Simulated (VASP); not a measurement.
# BAs (R3m) in VASP: a series of runs, part 2 of 2

VASP 6.6.1.

## (3) Electric field gradients, LDA (equal xy, yz and zx shear strains of +2 %)

Input file INCAR:

```
SYSTEM = BAs
PREC = Accurate ; ENCUT = 420
EDIFF = 1E-8 ; ISMEAR = -1
SIGMA = 0.03 ; LREAL = .FALSE.
LASPH = .TRUE. ; NELM = 120
ALGO = Normal ; ISIF = 2
LWAVE = .FALSE. ; LCHARG = .FALSE.
LEFG = .TRUE. ; NBANDS = 11
GGA_COMPAT = .FALSE.
```

Input file KPOINTS:

```
Automatic mesh
0
G
  15 15 15
  0 0 0
```

Input file POSCAR:

```
BAs
1.0
    0.0477700000      2.4123850000      2.4123850000
    2.4123850000      0.0477700000      2.4123850000
    2.4123850000      2.4123850000      0.0477700000
B As
1 1
Direct
    0.0000000000      0.0000000000      0.0000000000
    0.7500000000      0.7500000000      0.7500000000
```

Potentials or basis: VASP PAW LDA potentials, release 64 (B, As).

On the command line:

```console
cat potpaw_LDA.64/B/POTCAR potpaw_LDA.64/As/POTCAR > POTCAR
mpirun -np 1 vasp_std > vasp.out
```

OUTCAR:

```text
SYSTEM = BAs
   PREC = Accurate
   ENCUT = 420
   EDIFF = 1E-8
   ISMEAR = -1
   LREAL = .FALSE.
   LASPH = .TRUE.
   NELM = 120
   ISIF = 2

 ion  position               nearest neighbor table
   1  0.000  0.000  0.000-   2 2.05   2 2.05   2 2.05   2 2.11
   2  0.750  0.750  0.750-   1 2.05   1 2.05   1 2.05   1 2.11

  LATTYP: Found a trigonal (rhomboedric) cell.
 ALAT       =     3.4119620088
 COS(alpha) =     0.5197000882

  Lattice vectors:

 A1 = (   0.0477700000,   2.4123850000,   2.4123850000)
 A2 = (   2.4123850000,   0.0477700000,   2.4123850000)
 A3 = (   2.4123850000,   2.4123850000,   0.0477700000)

Analysis of symmetry for initial positions (statically):
=====================================================================
 Subroutine PRICEL returns:
 Original cell was already a primitive cell.

 Routine SETGRP: Setting up the symmetry group for a
 trigonal (rhombohedral) supercell.

 Subroutine GETGRP returns: Found  6 space group operations
 (whereof  6 operations were pure point group operations)
 out of a pool of 12 trial point group operations.

The static configuration has the point symmetry C_3v.

Analysis of symmetry for dynamics (positions and initial velocities):
=====================================================================
 Subroutine PRICEL returns:
 Original cell was already a primitive cell.

 Routine SETGRP: Setting up the symmetry group for a
 trigonal (rhombohedral) supercell.

 Subroutine GETGRP returns: Found  6 space group operations
 (whereof  6 operations were pure point group operations)
 out of a pool of 12 trial point group operations.

The dynamic configuration has the point symmetry C_3v.

 Subroutine INISYM returns: Found  6 space group operations
 (whereof  6 operations are pure point group operations),
 and found     1 'primitive' translations

----------------------------------------------------------------------------------------

                                     Primitive cell

  volume of cell :      27.2443

  direct lattice vectors                    reciprocal lattice vectors
     0.047770000  2.412385000  2.412385000    -0.213523961  0.209377865  0.209377865
     2.412385000  0.047770000  2.412385000     0.209377865 -0.213523961  0.209377865
     2.412385000  2.412385000  0.047770000     0.209377865  0.209377865 -0.213523961

  length of vectors
     3.411962009  3.411962009  3.411962009     0.365062546  0.365062546  0.365062546

  position of ions in fractional coordinates (direct lattice)
     0.000000000  0.000000000  0.000000000
     0.750000000  0.750000000  0.750000000

  ion indices of the primitive-cell ions
   primitive index   ion index
                 1           1
                 2           2

----------------------------------------------------------------------------------------

 KPOINTS: Automatic mesh

Automatic generation of k-mesh.
 Grid dimensions read from file:
 generate k-points for:   15   15   15

 Generating k-lattice:

  Cartesian coordinates                     Fractional coordinates (reciprocal lattice)
    -0.014234931  0.013958524  0.013958524     0.066666667 -0.000000000 -0.000000000
[... 73 lines left out ...]
   EFERMI =   0.00;   METHOD = LEGACY
   ISMEAR =    -1;   SIGMA  =   0.03  broadening in eV -4-tet -1-fermi 0-gaus
   EFERMI_NEDOS =   21; number of points for ismear=-14 and -15
   IALGO  =     38    algorithm
   IMIX   =      4    mixing-type and parameters
     AMIX     =   0.40;   BMIX     =  1.00
     AMIX_MAG =   1.60;   BMIX_MAG =  1.00
  volume/ion in A,a.u.               =      13.62        91.93
  Fermi-wavevector in a.u.,A,eV,Ry     =   1.088127  2.056261 16.109561  1.184019
  Thomas-Fermi vector in A             =   2.224301
   LORBIT       =      0    0 simple, 1 ext, 2 COOP (PROOUT), +10 PAW based schemes
   GGA     = CA    functional components
   LHFCALC =     F    Hartree Fock is set to
   AEXX    =    0.0000 exact exchange contribution
   IVDW    =     0    specifies the selected vdW correction
   LEPSILON=     F    determine dielectric tensor
   LRPA    =     F    only Hartree local field effects (RPA)
 non-spin polarized calculation
  energy-cutoff  :      420.00
  volume of cell :       27.24
 maximum number of plane-waves:       546
   NGX = 11   NGY = 11   NGZ = 11

 number of electron       8.0000000 magnetization

 Free energy of the ion-electron system (eV)
  ---------------------------------------------------
  ext. energy  EPLUGINS =         0.00000000
  ---------------------------------------------------
  free energy    TOTEN  =       -12.90448721 eV

  energy without entropy =      -12.90448721  energy(sigma->0) =      -12.90448721

 E-fermi :   6.7157     XC(G=0): -10.7850

 val. band max:        6.1835824496   @ k =   0.0000   0.0000   0.0000
 cond. band min:       7.2590877605   @ k =   0.4000   0.4000  -0.0000
 fundamental gap:      1.0755053110
 Fermi energy:         6.7156971450

 k-point     1 :       0.0000    0.0000    0.0000
  band No.  band energies     occupation
      1      -9.2229      2.00000
      2       6.1058      2.00000
      3       6.1836      2.00000
      4       6.1836      2.00000
      5       8.9183      0.00000
      6       9.6105      0.00000
      7       9.6105      0.00000
      8      10.9659      0.00000
      9      15.5399      0.00000
     10      19.2037      0.00000
     11      19.2037      0.00000
[... 309 lines left out ...]
 k-point    24 :       0.2000    0.1333   -0.0000
  band No.  band energies     occupation
      1      -8.5709      2.00000
      2       3.4207      2.00000
      3       4.3612      2.00000
      4       4.6982      2.00000
      5       8.6253      0.00000
      6      11.2500      0.00000
      7      11.6144      0.00000
      8      12.3413      0.00000
      9      15.9311      0.00000
     10      17.8487      0.00000
     11      19.3560      0.00000

 [... further k-points ...]
[... 5 lines left out ...]
  --------------------------------------------------------------------------------------
  -------------------------------------------------------------------------------------
  Total       -0.4848457     -0.4848457     -0.4848457     -0.5437513     -0.5437513     -0.5437513
  in kB      -28.5126693    -28.5126693    -28.5126693    -31.9767731    -31.9767731    -31.9767731
  external PRESSURE =     -28.5126693 kB  Pullay stress =       0.0000000 kB

 VOLUME and BASIS-vectors are now :
 -----------------------------------------------------------------------------
  energy-cutoff  :      420.00
  volume of cell :       27.24
      direct lattice vectors                 reciprocal lattice vectors
     0.047770000  2.412385000  2.412385000    -0.213523961  0.209377865  0.209377865
     2.412385000  0.047770000  2.412385000     0.209377865 -0.213523961  0.209377865
     2.412385000  2.412385000  0.047770000     0.209377865  0.209377865 -0.213523961

 POSITION                                       TOTAL-FORCE (eV/Angst)
 -----------------------------------------------------------------------------------
      0.00000      0.00000      0.00000        -0.116048     -0.116048     -0.116048
      3.65440      3.65440      3.65440         0.116048      0.116048      0.116048
 -----------------------------------------------------------------------------------
    total drift:                                0.000079      0.000079      0.000079

  FREE ENERGIE OF THE ION-ELECTRON SYSTEM (eV)
  ---------------------------------------------------
  free  energy   TOTEN  =       -12.9044872075 eV

  energy  without entropy=      -12.9044872075  energy(sigma->0) =      -12.90448721

 Electric field gradients (V/A^2)
---------------------------------------------------------------------
 ion       V_xx      V_yy      V_zz      V_xy      V_xz      V_yz
---------------------------------------------------------------------
   1       0.000     0.000    -0.000     1.162     1.162     1.162
   2       0.000     0.000    -0.000    12.204    12.204    12.204
---------------------------------------------------------------------

 Electric field gradients after diagonalization (V/A^2)
 (convention: |V_zz| > |V_xx| > |V_yy|)
----------------------------------------------------------------------
 ion       V_xx      V_yy      V_zz     asymmetry (V_yy - V_xx)/ V_zz
----------------------------------------------------------------------
   1      -1.162    -1.162     2.324       0.000
   2     -12.204   -12.204    24.408       0.000
----------------------------------------------------------------------

           NMR quadrupolar parameters

 Cq : quadrupolar parameter    Cq=e*Q*V_zz/h
 eta: asymmetry parameters     (V_yy - V_xx)/ V_zz
 Q  : nuclear electric quadrupole moment in mb (millibarn)
----------------------------------------------------------------------
 ion       Cq(MHz)       eta       Q (mb)
----------------------------------------------------------------------
   1       0.006       0.000       1.000
   2       0.059       0.000       1.000
----------------------------------------------------------------------
```

OSZICAR:

```text
N       E                     dE             d eps       ncg     rms          rms(c)
DAV:   1     0.802882113679E+01    0.80288E+01   -0.33231E+03  7600   0.541E+02
DAV:   2    -0.130040511108E+02   -0.21033E+02   -0.19995E+02 10003   0.946E+01
DAV:   3    -0.136281794286E+02   -0.62413E+00   -0.62248E+00  9448   0.152E+01
DAV:   4    -0.136299043881E+02   -0.17250E-02   -0.17249E-02  8332   0.912E-01
DAV:   5    -0.136299072290E+02   -0.28409E-05   -0.28408E-05  9133   0.392E-02    0.502E+00
DAV:   6    -0.129973924908E+02    0.63251E+00   -0.16937E+00  8126   0.519E+00    0.236E+00
DAV:   7    -0.129176063968E+02    0.79786E-01   -0.19137E-01  8981   0.218E+00    0.895E-01
DAV:   8    -0.129044550627E+02    0.13151E-01   -0.23382E-02  8771   0.796E-01    0.984E-02
DAV:   9    -0.129044810992E+02   -0.26036E-04   -0.78686E-04  8531   0.171E-01    0.570E-02
DAV:  10    -0.129044857811E+02   -0.46818E-05   -0.76245E-05  8108   0.493E-02    0.120E-02
DAV:  11    -0.129044872985E+02   -0.15175E-05   -0.20701E-06  9234   0.900E-03    0.113E-02
DAV:  12    -0.129044872055E+02    0.93036E-07   -0.63561E-07  8363   0.350E-03    0.255E-03
DAV:  13    -0.129044872075E+02   -0.20480E-08   -0.37230E-08  8923   0.113E-03
   1 F= -.12904487E+02 E0= -.12904487E+02  d E =-.491768E-10
```

Run time: 40 s. Hardware: 1 thread of Intel Xeon Platinum 8375C at 2.90GHz (Ice Lake), shared host; peak memory 0.19 GiB.

Results:

| Item | Value |
| --- | --- |
| Free energy | -12.9045 eV |
| Pressure | -2.9 GPa |
| Largest force | 0.201 eV/Å |
| Band gap on the k mesh | 1.08 eV, indirect (least direct gap 2.73 eV) |

Forces in eV/Å, atoms in the order of the input:
```
B   -0.116 -0.116 -0.116
As   0.116  0.116  0.116
```

Stress tensor (GPa, compression positive):
```
-2.85 -3.20 -3.20
-3.20 -2.85 -3.20
-3.20 -3.20 -2.85
```

Levels at points of the mesh, in eV from the valence-band top:
```
           k point  band 1  band 2  band 3  band 4  band 5  band 6  band 7  band 8
(0.00, 0.00, 0.00)  -15.41   -0.08    0.00    0.00    2.73    3.43    3.43    4.78
```

Electric field gradients, principal values (V/Å²):
| atom | least | middle | greatest (by size) |
| --- | --- | --- | --- |
| 1 B | -1.162 | -1.162 | 2.324 |
| 2 As | -12.204 | -12.204 | 24.408 |

Caveat: the cell differs from its parent crystal (equal xy, yz and zx shear strains of +2 %); without QUAD_EFG the Cq values of the log hold for a quadrupole moment of 1 mb, not for the nuclei. A k mesh can miss the band edges.
